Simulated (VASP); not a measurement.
Here is a VASP 6.6.1 calculation.

Contents of POSCAR:

```
BN
1.0
    0.0000000000      1.7458259350      1.7458259350
    1.7458259350      0.0000000000      1.7458259350
    1.7458259350      1.7458259350      0.0000000000
B N
1 1
Direct
    0.0000000000      0.0000000000      0.0000000000
    0.5000000000      0.5000000000      0.5000000000
```

INCAR.step1

```
SYSTEM = BN
PREC = Accurate
ENCUT = 660
ISMEAR = 0
SIGMA = 0.01
LREAL = .False.
LASPH = .True.
NELM = 120
NBANDS = 11
GGA = PE
ALGO = Normal
EDIFF = 1E-5
LWAVE = .True.
LCHARG = .False.
GGA_COMPAT = .False.
```

Contents of INCAR.step2:

```
SYSTEM = BN
PREC = Accurate
ENCUT = 660
EDIFF = 1E-6
ISMEAR = 0
SIGMA = 0.01
LREAL = .False.
LASPH = .True.
NELM = 120
ALGO = Normal
ISIF = 2
LWAVE = .False.
LCHARG = .True.
METAGGA = R2SCAN
LMIXTAU = .True.
LELF = .True.
LVHAR = .True.
NBANDS = 11
ISTART = 1
GGA_COMPAT = .False.
```

KPOINTS

```
regular mesh
0
Gamma
  4 4 4
  0 0 0
```

Potentials or basis: VASP PAW PBE potentials, release 64 (B, N).

Launch:

```sh
$ cat potpaw_PBE.64/B/POTCAR potpaw_PBE.64/N/POTCAR > POTCAR
$ cp INCAR.step1 INCAR
$ mpirun -np 1 vasp_std > vasp.out
$ cp INCAR.step2 INCAR
$ mpirun -np 1 vasp_std > vasp.out
```

Question: What does it give for the pressure?

Answer: 0.4 GPa.

Question: Estimate the band gap on the k mesh.

Answer: 2.00 eV, indirect (least direct gap 6.42 eV).

Caveat: the k points lie up to 0.78 Å⁻¹ apart; the PAW data sets were made with another functional, which shifts forces and pressure a little. r2SCAN opens gaps a little over a GGA but as a rule still falls short of measured ones.

Time and hardware: the r2SCAN single point behind this (2 atoms in its input) took 7.1 s of wall time on one MPI rank of Intel Xeon 6975P-C (Granite Rapids). The host was shared with other jobs, which can slow a run.
